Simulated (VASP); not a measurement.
The system is Cs4La3B.

```
Cs La B
1.0
    -4.41096    4.41096    4.41096
     4.41096   -4.41096    4.41096
     4.41096    4.41096   -4.41096
Cs La B
4 3 1
Direct
  0.50000 0.50000 0.50000
  0.00000 0.00000 0.50000
  0.00000 0.50000 0.00000
  0.50000 0.00000 0.00000
  0.00000 0.50000 0.50000
  0.50000 0.00000 0.50000
  0.50000 0.50000 0.00000
  0.00000 0.00000 0.00000
```

The cell was generated, and may not be a known phase.

- Program: VASP 6.6.1
- Task: relaxation of cell and atoms
- Functional: PBE
- Potentials or basis: VASP PAW PBE potentials, release 64 (Cs_sv, La, B)
- Cutoff: 600 eV
- k mesh: 3 × 3 × 3
- Occupations: gaussian, width 0.2 eV
- Spin: no spin polarisation

At the start: pressure 0.5 GPa; volume 42.91 Å³/atom.

Q: How do energy, volume and symmetry change on relaxing?

A: Over 3 steps the energy falls by 4.0 meV/atom and the volume is 46.08 Å³/atom (+7.4 %); space group Im-3m (No. 229, to 0.1 Å) before and after.

Step by step:
```
step  energy change (eV)  largest force (eV/Å)  pressure (GPa)  volume (Å³)
   1              0.0000                0.0000            0.51       343.29
   2             -0.0176                0.0000            0.33       350.05
   3             -0.0320                0.0000           -0.07       368.62
```

Final structure:
```
CELL_PARAMETERS angstrom
-4.51688 4.51688 4.51688
4.51688 -4.51688 4.51688
4.51688 4.51688 -4.51688
ATOMIC_POSITIONS crystal
Cs 0.50000 0.50000 0.50000
Cs 0.00000 0.00000 0.50000
Cs 0.00000 0.50000 0.00000
Cs 0.50000 0.00000 0.00000
La 0.00000 0.50000 0.50000
La 0.50000 0.00000 0.50000
La 0.50000 0.50000 0.00000
B 0.00000 0.00000 0.00000
```

The PBE cell relaxation behind this (8 atoms in its input) took 14 min on one MPI rank of Intel Xeon 6975P-C (Granite Rapids). Launch command: `mpirun -np 1 vasp_std > vasp.out`. The host was shared with other jobs.
